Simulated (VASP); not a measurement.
SnO2, 6 atoms in the cell. It takes space group P4_2/mnm (No. 136, tetragonal). Conventional cell: a = 4.428 Å, b = 4.428 Å, c = 3.427 Å, α = 90.00°, β = 90.00°, γ = 90.00°. Within 2.6 Å of Sn (site symmetry mmm) lie 6 O at 1.94 to 2.08 Å. Within 2.6 Å of O (site symmetry m2m) lie 3 Sn at 1.94 to 2.08 Å and 1 O at 2.38 Å. 

* Program: VASP 6.6.1
* Task: single point
* Functional: PBEsol
* Potentials or basis: VASP PAW PBE potentials, release 64 (Sn_d, O)
* Cutoff: 520 eV
* k mesh: 5 × 5 × 4
* Occupations: fermi-dirac, width 0.05 eV
* Spin: no spin polarisation
* Dipole correction: no
* Further INCAR settings: ALGO = Normal; EDIFF = 1e-06; NBANDS = 35

Potentials or basis: VASP PAW PBE potentials, release 64 (Sn_d, O).

Command:

```console
$ cat potpaw_PBE.64/Sn_d/POTCAR potpaw_PBE.64/O/POTCAR > POTCAR
$ mpirun -np 1 vasp_std > vasp.out
```

Hardware: 1 thread of Intel Xeon 8481C, on a shared host.

Task: Estimate the wall time of this run.

Result: It took 57 s on 1 thread of Intel Xeon 8481C, on a shared host, peak memory 0.19 GiB. Counts: scf iterations 14, k points 18.
